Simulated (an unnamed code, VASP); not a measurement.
# One calculation of Bi, two programs

Contents of POSCAR:

```
Bi
1.0
    4.6584121839      0.0000000000      0.0000000000
    0.0000000000      4.5263885800      0.0000000000
   -0.3459734563      0.0000000000      6.5119480672
Bi
4
Direct
    0.7501123100      0.7500000000      0.7511196700
    0.2498876900      0.2500000000      0.2488803300
    0.7486250800      0.7500000000      0.2512666200
    0.2513749200      0.2500000000      0.7487333800
```

INCAR.step1

```
PREC = Accurate
ENCUT = 550
ISMEAR = 0
SIGMA = 0.1
LREAL = False
LASPH = True
NELM = 120
NBANDS = 38
GGA = PE
ALGO = Normal
EDIFF = 1E-5
LWAVE = True
LCHARG = False
GGA_COMPAT = False
```

Contents of INCAR.step2:

```
PREC = Accurate
ENCUT = 550
EDIFF = 1E-6
ISMEAR = 0
SIGMA = 0.1
LREAL = False
LASPH = True
NELM = 120
ALGO = Normal
ISIF = 2
LWAVE = False
LCHARG = False
METAGGA = R2SCAN
LMIXTAU = True
NBANDS = 38
ISTART = 1
GGA_COMPAT = False
```

The input KPOINTS:

```
Automatic mesh
0
Gamma
  4 4 4
```

Input for the unnamed code:

```yaml
crystal:
  lattice:
    - [4.6584121839, 0.0, 0.0]
    - [0.0, 4.52638858, 0.0]
    - [-0.3459734563, 0.0, 6.5119480672]
  atoms:
    - { symbol: Bi, position: [0.75011231, 0.75, 0.75111967] }
    - { symbol: Bi, position: [0.24988769, 0.25, 0.24888033] }
    - { symbol: Bi, position: [0.74862508, 0.75, 0.25126662] }
    - { symbol: Bi, position: [0.25137492, 0.25, 0.74873338] }
basis:
  ecutwfc: 500
kpoints:
  mp_grid: { grid: [4, 4, 4] }
hamiltonian:
  xc: r2scan
scf:
  occupations: { method: gaussian, width: 0.1 }
  lower_state_search: "off"
output:
  forces: true
  stress: true
  eigenvalues: true
```

Alike in both runs: task single point; functional r2SCAN; k mesh 4 × 4 × 4; occupations gaussian, width 0.1 eV; no spin polarisation.

|  | VASP | unnamed code |
| --- | --- | --- |
| version | VASP 6.6.1 | unnamed code |
| potentials or method | VASP PAW PBE potentials, release 64 (Bi_d) | scalar-relativistic, plane waves, PAW |
| plane-wave cutoff (eV) | 550 | 500 |
| valence electrons in the cell | 60 | 60 |

```tsv
	VASP	unnamed code	unnamed code less VASP
gap on the k mesh at the Fermi level (eV)	none	none	-
pressure (GPa)	-0.2	-0.1	+0.04
traceless stress, the component that is largest in VASP (GPa)	0.63	0.63	+0.005
rms of the force components (eV/Å)	0.007	0.007	-0.0003
```

VASP's potentials were made for PBE, not for r2SCAN. Atom by atom the forces differ by 0.000 eV/Å (rms over components). A gap of «none» marks a metal or a gap that the smearing closes.

Spin-orbit coupling is off throughout.
